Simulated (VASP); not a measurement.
# Ti2TeP2 in VASP: notebook

The runs below take Ti2TeP2 through single point, with PBE.

Program: VASP 6.6.1. These are calculated values, not measurements. Logs are shortened: lines on timing, memory, paths and dates and some standing lists are left out, and cuts for length are marked.

## (1) The cell of the first run

It takes space group P6/mmm (No. 191, hexagonal). The conventional cell has a = 4.842 Å, b = 4.842 Å, c = 4.981 Å, α = 90.00°, β = 90.00°, γ = 120.00°. Ti (site symmetry -6m2) has 2 P at 2.49 Å and 3 Te at 2.80 Å and 3 Ti at 2.80 Å within 3.3 Å. Te (site symmetry 6/mmm) has 6 Ti at 2.80 Å and 12 P at 3.74 Å within 3.8 Å. Within 3.3 Å of P (site symmetry -6m2) lie 2 Ti at 2.49 Å and 3 P at 2.80 Å.

The cell was generated, and may not be a known phase.

## (2) Single point, PBE

The input, INCAR:

```
  PREC = Accurate
  ENCUT = 500
  EDIFF = 1E-6
  ISMEAR = 0
  SIGMA = 0.2
  LREAL = F
  LASPH = T
  NELM = 120
  ALGO = Normal
  ISIF = 2
  LWAVE = F
  LCHARG = F
  GGA = PE
  NBANDS = 28
  GGA_COMPAT = F
```

The input, KPOINTS:

```
Automatic mesh
0
Gamma
  4 4 3
```

The input, POSCAR:

```
Ti2TeP2
1.0
    4.8423142205     -0.0000000027      0.0000000000
   -2.4211571079      4.1935671295      0.0000000000
    0.0000000000      0.0000000000      4.9814771851
Ti Te P
2 1 2
Direct
    0.3333333333      0.6666666667      0.5000000000
    0.6666666667      0.3333333333      0.5000000000
    0.0000000000      0.0000000000      0.5000000000
    0.3333333333      0.6666666667      0.0000000000
    0.6666666667      0.3333333333      0.0000000000
```

Potentials or basis: VASP PAW PBE potentials, release 64 (Ti_sv, Te, P).

Command:

```sh
$ cat potpaw_PBE.64/Ti_sv/POTCAR potpaw_PBE.64/Te/POTCAR potpaw_PBE.64/P/POTCAR > POTCAR
$ mpirun -np 1 vasp_std > vasp.out
```

OUTCAR:

```text
PREC = Accurate
   ENCUT = 500
   EDIFF = 1E-6
   ISMEAR = 0
   LREAL = F
   LASPH = T
   NELM = 120
   ISIF = 2
   GGA = PE

 ion  position               nearest neighbor table
   1  0.333  0.667  0.500-   4 2.49   4 2.49   3 2.80   2 2.80   2 2.80   3 2.80   3 2.80   2 2.80

   2  0.667  0.333  0.500-   5 2.49   5 2.49   3 2.80   1 2.80   1 2.80   3 2.80   3 2.80   1 2.80

   3  0.000  0.000  0.500-   1 2.80   2 2.80   2 2.80   1 2.80   2 2.80   1 2.80
   4  0.333  0.667  0.000-   1 2.49   1 2.49   5 2.80   5 2.80   5 2.80
   5  0.667  0.333  0.000-   2 2.49   2 2.49   4 2.80   4 2.80   4 2.80

  LATTYP: Found a hexagonal cell.
 ALAT       =     4.8423142205
 C/A-ratio  =     1.0287389373

  Lattice vectors:

 A1 = (   4.8423142205,  -0.0000000027,   0.0000000000)
 A2 = (  -2.4211571079,   4.1935671295,   0.0000000000)
 A3 = (   0.0000000000,   0.0000000000,   4.9814771851)

Analysis of symmetry for initial positions (statically):
=====================================================================
 Subroutine PRICEL returns:
 Original cell was already a primitive cell.

 Routine SETGRP: Setting up the symmetry group for a
 hexagonal supercell.

 Subroutine GETGRP returns: Found 24 space group operations
 (whereof 24 operations were pure point group operations)
 out of a pool of 24 trial point group operations.

The static configuration has the point symmetry D_6h.

Analysis of symmetry for dynamics (positions and initial velocities):
=====================================================================
 Subroutine PRICEL returns:
 Original cell was already a primitive cell.

 Routine SETGRP: Setting up the symmetry group for a
 hexagonal supercell.

 Subroutine GETGRP returns: Found 24 space group operations
 (whereof 24 operations were pure point group operations)
 out of a pool of 24 trial point group operations.

The dynamic configuration has the point symmetry D_6h.

 Subroutine INISYM returns: Found 24 space group operations
 (whereof 24 operations are pure point group operations),
 and found     1 'primitive' translations

----------------------------------------------------------------------------------------

                                     Primitive cell

  volume of cell :     101.1567

  direct lattice vectors                    reciprocal lattice vectors
     4.842314220 -0.000000003  0.000000000     0.206512827  0.119230236  0.000000000
    -2.421157108  4.193567129  0.000000000     0.000000000  0.238460473  0.000000000
     0.000000000  0.000000000  4.981477185     0.000000000  0.000000000  0.200743668

  length of vectors
     4.842314220  4.842314221  4.981477185     0.238460473  0.238460473  0.200743668

  position of ions in fractional coordinates (direct lattice)
     0.333333333  0.666666667  0.500000000
     0.666666667  0.333333333  0.500000000
     0.000000000  0.000000000  0.500000000
     0.333333333  0.666666667  0.000000000
     0.666666667  0.333333333  0.000000000

  ion indices of the primitive-cell ions
   primitive index   ion index
                 1           1
                 2           2
                 3           3
                 4           4
                 5           5

----------------------------------------------------------------------------------------

 KPOINTS: Automatic mesh

Automatic generation of k-mesh.
 Grid dimensions read from file:
 generate k-points for:    4    4    3

 Generating k-lattice:

  Cartesian coordinates                     Fractional coordinates (reciprocal lattice)
     0.051628207  0.029807559  0.000000000     0.250000000  0.000000000  0.000000000
     0.000000000  0.059615118  0.000000000     0.000000000  0.250000000  0.000000000
     0.000000000  0.000000000  0.066914556     0.000000000  0.000000000  0.333333333

  Length of vectors
     0.059615118  0.059615118  0.066914556

  Shift w.r.t. Gamma in fractional coordinates (k-lattice)
     0.000000000  0.000000000  0.000000000

 Subroutine IBZKPT returns following result:
 ===========================================

 Found      8 irreducible k-points:

 Following reciprocal coordinates:
            Coordinates               Weight
  0.000000  0.000000  0.000000      1.000000
  0.250000  0.000000  0.000000      6.000000
  0.500000  0.000000  0.000000      3.000000
  0.250000  0.250000  0.000000      6.000000
  0.000000  0.000000  0.333333      2.000000
  0.250000  0.000000  0.333333     12.000000
  0.500000  0.000000  0.333333      6.000000
  0.250000  0.250000  0.333333     12.000000
   k-points           NKPTS =      8   k-points in BZ     NKDIM =      8   number of bands    NBANDS=     28
   number of dos      NEDOS =    301   number of ions     NIONS =      5
   total plane-waves  NPLWV =  46656
   dimension x,y,z NGX =    36 NGY =   36 NGZ =   36
   dimension x,y,z NGXF=    72 NGYF=   72 NGZF=   72
   ions per type =               2   1   2
   NGX,Y,Z   is equivalent  to a cutoff of  12.36, 12.36, 12.01 a.u.
   NGXF,Y,Z  is equivalent  to a cutoff of  24.72, 24.72, 24.03 a.u.
 SYSTEM =  unknown system
   PREC   = accura    normal or accurate (medium, high low for compatibility)
   ISTART =      0    job   : 0-new  1-cont  2-samecut
   ICHARG =      2    charge: 1-file 2-atom 10-const
   ISPIN  =      1    spin polarized calculation?
   LNONCOLLINEAR =      F non collinear calculations
   LSORBIT =      F    spin-orbit coupling
   LASPH  =      T    aspherical Exc in radial PAW
   ENCUT  =  500.0 eV  36.75 Ry    6.06 a.u.   8.83  8.83  9.08*2*pi/ulx,y,z
   NELM   =    120;   NELMIN=  2; NELMDL= -5     # of ELM steps
   EDIFF  = 0.1E-05   stopping-criterion for ELM
   LREAL  =      F    real-space projection
   EDIFFG = 0.1E-04   stopping-criterion for IOM
   NSW    =      0    number of steps for IOM
   IBRION =     -1    ionic relax: 0-MD 1-quasi-New 2-CG
   NFREE  =      0    steps in history (QN), initial steepest desc. (CG)
   ISIF   =      2    stress and relaxation
   ISYM   =      2    0-nonsym 1-usesym 2-fastsym
   POTIM  = 0.5000    time-step for ionic-motion
   TEBEG  =    0.0;   TEEND  =   0.0 temperature during run
   PSTRESS=    0.0 pullay stress
   NELECT =      40.0000    total number of electrons
   NUPDOWN=      -1.0000    fix difference up-down
   EMIN   =  10.00;   EMAX   =-10.00  energy-range for DOS
   EFERMI =   0.00;   METHOD = LEGACY
   ISMEAR =     0;   SIGMA  =   0.20  broadening in eV -4-tet -1-fermi 0-gaus
   EFERMI_NEDOS =   21; number of points for ismear=-14 and -15
   IALGO  =     38    algorithm
   IMIX   =      4    mixing-type and parameters
     AMIX     =   0.40;   BMIX     =  1.00
     AMIX_MAG =   1.60;   BMIX_MAG =  1.00
  volume/ion in A,a.u.               =      20.23       136.53
  Fermi-wavevector in a.u.,A,eV,Ry     =   1.201609  2.270712 19.644973  1.443865
  Thomas-Fermi vector in A             =   2.337413
   LORBIT       =      0    0 simple, 1 ext, 2 COOP (PROOUT), +10 PAW based schemes
   GGA     = PE    functional components
   LHFCALC =     F    Hartree Fock is set to
   AEXX    =    0.0000 exact exchange contribution
   IVDW    =     0    specifies the selected vdW correction
   LEPSILON=     F    determine dielectric tensor
   LRPA    =     F    only Hartree local field effects (RPA)
 non-spin polarized calculation
 Gauss-broadening in eV      SIGMA  =   0.20
  energy-cutoff  :      500.00
  volume of cell :      101.16
 maximum number of plane-waves:      2593
 NGX is ok and might be reduce to    36

 number of electron      39.9999998 magnetization

 Free energy of the ion-electron system (eV)
  ---------------------------------------------------
  ext. energy  EPLUGINS =         0.00000000
  ---------------------------------------------------
  free energy    TOTEN  =       -29.54170177 eV

  energy without entropy =      -29.45226871  energy(sigma->0) =      -29.49698524

 E-fermi :   7.5263     XC(G=0): -10.4420

 val. band max:        7.5240341657   @ k =   0.0000   0.0000   0.0000
 cond. band min:       7.5775634997   @ k =   0.0000   0.0000   0.3333
 fundamental gap:      0.0535293340
 Fermi energy:         7.5263141958

 k-point     1 :       0.0000    0.0000    0.0000
  band No.  band energies     occupation
      1     -49.4039      2.00000
      2     -49.3068      2.00000
      3     -25.8100      2.00000
      4     -25.7746      2.00000
      5     -25.7746      2.00000
      6     -25.7226      2.00000
[... 20 lines left out ...]
     27       8.6700      0.00000
     28       9.5782      0.00000

 k-point     2 :       0.2500    0.0000    0.0000
  band No.  band energies     occupation
      1     -49.3916      2.00000
      2     -49.3191      2.00000
      3     -25.7987      2.00000
      4     -25.7937      2.00000
      5     -25.7450      2.00000
      6     -25.7337      2.00000
[... 20 lines left out ...]
     27       9.3496      0.00000
     28       9.9286      0.00000

 k-point     3 :       0.5000    0.0000    0.0000
  band No.  band energies     occupation
      1     -49.3716      2.00000
      2     -49.3391      2.00000
      3     -25.8110      2.00000
      4     -25.7806      2.00000
      5     -25.7517      2.00000
      6     -25.7042      2.00000
[... 20 lines left out ...]
     27       9.3355      0.00000
     28       9.6638      0.00000

 k-point     4 :       0.2500    0.2500    0.0000
  band No.  band energies     occupation
      1     -49.3716      2.00000
      2     -49.3392      2.00000
      3     -25.8220      2.00000
      4     -25.7807      2.00000
      5     -25.7516      2.00000
      6     -25.6771      2.00000
[... 20 lines left out ...]
     27       9.6911      0.00000
     28       9.8491      0.00000

 k-point     5 :       0.0000    0.0000    0.3333
  band No.  band energies     occupation
      1     -49.4038      2.00000
      2     -49.3067      2.00000
      3     -25.8127      2.00000
      4     -25.7745      2.00000
      5     -25.7745      2.00000
      6     -25.7245      2.00000
[... 20 lines left out ...]
     27      10.1227      0.00000
     28      11.6393      0.00000

 k-point     6 :       0.2500    0.0000    0.3333
  band No.  band energies     occupation
      1     -49.3915      2.00000
      2     -49.3191      2.00000
      3     -25.8014      2.00000
      4     -25.7936      2.00000
      5     -25.7449      2.00000
      6     -25.7357      2.00000
[... 20 lines left out ...]
     27       9.9680      0.00000
     28      10.0683      0.00000

 k-point     7 :       0.5000    0.0000    0.3333
  band No.  band energies     occupation
      1     -49.3716      2.00000
      2     -49.3391      2.00000
      3     -25.8109      2.00000
      4     -25.7831      2.00000
      5     -25.7539      2.00000
      6     -25.7041      2.00000
[... 20 lines left out ...]
     27      10.0497      0.00000
     28      10.6284      0.00000

 k-point     8 :       0.2500    0.2500    0.3333
  band No.  band energies     occupation
      1     -49.3716      2.00000
      2     -49.3391      2.00000
      3     -25.8219      2.00000
      4     -25.7832      2.00000
      5     -25.7538      2.00000
      6     -25.6770      2.00000
[... 20 lines left out ...]
     27      10.1535      0.00000
     28      11.2164      0.00000

------------------------ aborting loop because EDIFF is reached ----------------------------------------

  FORCE on cell =-STRESS in cart. coord.  units (eV):
  Direction    XX          YY          ZZ          XY          YZ          ZX
  --------------------------------------------------------------------------------------
  -------------------------------------------------------------------------------------
  Total        0.3604699      0.3604699      0.3235911      0.0000000      0.0000000      0.0000000
  in kB        5.7093259      5.7093259      5.1252192      0.0000000      0.0000000      0.0000000
  external PRESSURE =       5.5146236 kB  Pullay stress =       0.0000000 kB

 VOLUME and BASIS-vectors are now :
 -----------------------------------------------------------------------------
  energy-cutoff  :      500.00
  volume of cell :      101.16
      direct lattice vectors                 reciprocal lattice vectors
     4.842314220 -0.000000003  0.000000000     0.206512827  0.119230236  0.000000000
    -2.421157108  4.193567129  0.000000000     0.000000000  0.238460473  0.000000000
     0.000000000  0.000000000  4.981477185     0.000000000  0.000000000  0.200743668

 POSITION                                       TOTAL-FORCE (eV/Angst)
 -----------------------------------------------------------------------------------
      0.00000      2.79571      2.49074        -0.000000      0.000000      0.000000
      2.42116      1.39786      2.49074        -0.000000      0.000000     -0.000000
      0.00000      0.00000      2.49074        -0.000000      0.000000      0.000000
      0.00000      2.79571      0.00000        -0.000000      0.000000     -0.000000
      2.42116      1.39786      0.00000         0.000000     -0.000000      0.000000
 -----------------------------------------------------------------------------------
    total drift:                                0.000000      0.000000     -0.000000

  FREE ENERGIE OF THE ION-ELECTRON SYSTEM (eV)
  ---------------------------------------------------
  free  energy   TOTEN  =       -29.5417017718 eV

  energy  without entropy=      -29.4522687092  energy(sigma->0) =      -29.49698524
```

Wall time 38 s (1 thread of Intel Xeon 8481C, shared host); peak memory 0.21 GiB.

What came out:

* Free energy: -29.5417 eV
* Pressure: 0.6 GPa
* Band gap on the k mesh: 0.05 eV (least direct gap 0.35 eV)

Levels at points of the mesh, in eV from the valence-band top:
| k point | band 18 | band 19 | band 20 | band 21 | band 22 | band 23 |
| --- | --- | --- | --- | --- | --- | --- |
| (0.00, 0.00, 0.00) | -0.40 | -0.02 | 0.00 | 0.44 | 0.60 | 0.60 |
| (0.50, 0.00, 0.00) | -1.00 | -0.88 | -0.76 | 0.44 | 1.03 | 1.30 |

Caveat: the k points lie up to 0.42 Å⁻¹ apart; spin-orbit coupling is left out, which moves the levels of the heavy elements.

## (3) Single point, PBE

This run uses another cell than the first one, of 20.49 Å³/atom.

The input, INCAR:

```
SYSTEM = Ti2TeP2
PREC = Accurate
ENCUT = 500
EDIFF = 1E-6
ISMEAR = 0
SIGMA = 0.2
LREAL = .False.
LASPH = .True.
NELM = 120
ALGO = Normal
ISIF = 2
LWAVE = .False.
LCHARG = .False.
GGA = PE
NBANDS = 28
GGA_COMPAT = .False.
```

The input, KPOINTS:

```
Automatic mesh
0
Gamma
  3 3 5
  0 0 0
```

The input, POSCAR:

```
Ti2TeP2
1.0
    4.8796269360     -0.0000000025      0.0000000000
   -2.4398134659      4.2258808888      0.0000000000
    0.0000000000      0.0000000000      4.9690127877
Ti Te P
2 1 2
Direct
    0.3333333333      0.6666666667      0.0528578368
    0.6666666667      0.3333333333      0.0528578368
    0.0000000000      0.0000000000      1.0527530545
    0.3333333333      0.6666666667      0.5528485309
    0.6666666667      0.3333333333      0.5528485309
```

Potentials or basis: VASP PAW PBE potentials, release 64 (Ti_sv, Te, P).

Command:

```sh
$ cat potpaw_PBE.64/Ti_sv/POTCAR potpaw_PBE.64/Te/POTCAR potpaw_PBE.64/P/POTCAR > POTCAR
$ mpirun -np 1 vasp_std > vasp.out
```

Wall time 22 s (1 thread of Intel Xeon (Emerald Rapids), shared host); peak memory 0.21 GiB.

It converged, with:

| Item | Value |
| --- | --- |
| Free energy | -29.5342 eV |
| Pressure | -0.1 GPa |
| Band gap on the k mesh | zero (bands 20 and 21 overlap by 0.38 eV) |

Stress tensor (GPa, compression positive):
```
-0.04  0.00  0.00
 0.00 -0.04  0.00
 0.00  0.00 -0.22
```

Levels at points of the mesh, in eV from the Fermi level:
```csv
k point,band 17,band 18,band 19,band 20,band 21,band 22,band 23,band 24
"(0.00, 0.00, 0.00)",-0.20,-0.20,0.15,0.23,0.57,0.76,0.76,1.09
```

Caveat: the k points lie up to 0.50 Å⁻¹ apart; spin-orbit coupling is left out, which moves the levels of the heavy elements.

The gap in the log of VASP goes by the Fermi energy; the results here count the filled bands.